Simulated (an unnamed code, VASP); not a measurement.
**Hg2SeO: VASP beside the unnamed code**

```
O Hg Se
1.0
     4.07558    0.00000    0.00000
     0.00000    4.07558    0.00000
     0.00000    0.00000    5.51088
O Hg Se
1 2 1
Direct
  0.00000 0.00000 0.00000
  0.00000 0.50000 0.80509
  0.50000 0.00000 0.19491
  0.50000 0.50000 0.50000
```

Alike in both runs: task single point; functional r2SCAN; k mesh 4 × 4 × 4; occupations fermi-dirac, width 0.001 eV; no spin polarisation.

|  | VASP | unnamed code |
| --- | --- | --- |
| version | VASP 6.6.1 | unnamed code |
| potentials or method | VASP PAW PBE potentials, release 64 (O, Hg, Se) | plane waves |
| plane-wave cutoff (eV) | 660 | 500 |
| valence electrons in the cell | 36 | 62 |

```tsv
	VASP	unnamed code	unnamed code less VASP
pressure (GPa)	0.7	0.1	-0.59
rms of the force components (eV/Å)	0.018	0.001	-0.0173
```

VASP's potentials were made for PBE, not for r2SCAN. The functional is the same, so the differences come from potentials, cutoffs and numerics. VASP's potentials hold 36 valence electrons a cell and the unnamed code's 62, so a difference there can come from the potentials and not from the codes.

The k mesh is coarse, so the values compare programs but aren't converged. Neither program's run includes spin-orbit coupling.

Cost of the runs:

- unnamed code: 8 s of wall time on 4 threads (processor not recorded), started by `dft run input.yaml --threads 4 --pin off --max-ram 3686MiB --backend cpu --events-out ev --progress --plain --runs-dir out`.

Each time is that of a single run on a host shared with other jobs, which can slow it. A run may also have computed things that aren't shown. The unnamed code was a development build. These times show the scale of the cost.
